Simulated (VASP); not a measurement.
Here is a VASP 6.6.1 calculation.

The input INCAR:

```
PREC = Accurate
ENCUT = 520
EDIFF = 1E-6
ISMEAR = 0
SIGMA = 0.05
LREAL = False
LASPH = True
NELM = 100
ALGO = Normal
ISIF = 2
LWAVE = False
LCHARG = True
GGA = PE
LELF = True
LVHAR = True
NBANDS = 16
```

Contents of KPOINTS:

```
Automatic mesh
0
Gamma
  20 20 12
```

Contents of POSCAR:

```
Co
1.0
    2.4539732366      0.0000000000      0.0000000000
   -1.2269866183      2.1252031631      0.0000000000
    0.0000000000      0.0000000000      3.9588634762
Co
2
Direct
    0.3333333333      0.6666666667      0.2500000000
    0.6666666667      0.3333333333      0.7500000000
```

Potentials or basis: VASP PAW PBE potentials, release 64 (Co).

Launch:

```console
$ cat potpaw_PBE.64/Co/POTCAR > POTCAR
$ mpirun -np 1 vasp_std > vasp.out
```

Q: Predict the band gap on the k mesh.

A: Zero (bands 9 and 10 overlap by 1.54 eV).

Q: What does it give for the pressure?

A: -0.7 GPa.

Stress tensor (GPa, compression positive):
```
-0.72  0.00  0.00
 0.00 -0.72  0.00
 0.00  0.00 -0.80
```

Caveat: the run has no spin polarisation. Spin polarisation is off, so any magnetic state and its effect on volume and gap are missing.

The PBE single point behind this (2 atoms in its input) needed 2.5 min of wall time on one MPI rank of Intel Xeon 8259CL. The host was shared with other jobs, which can slow a run.
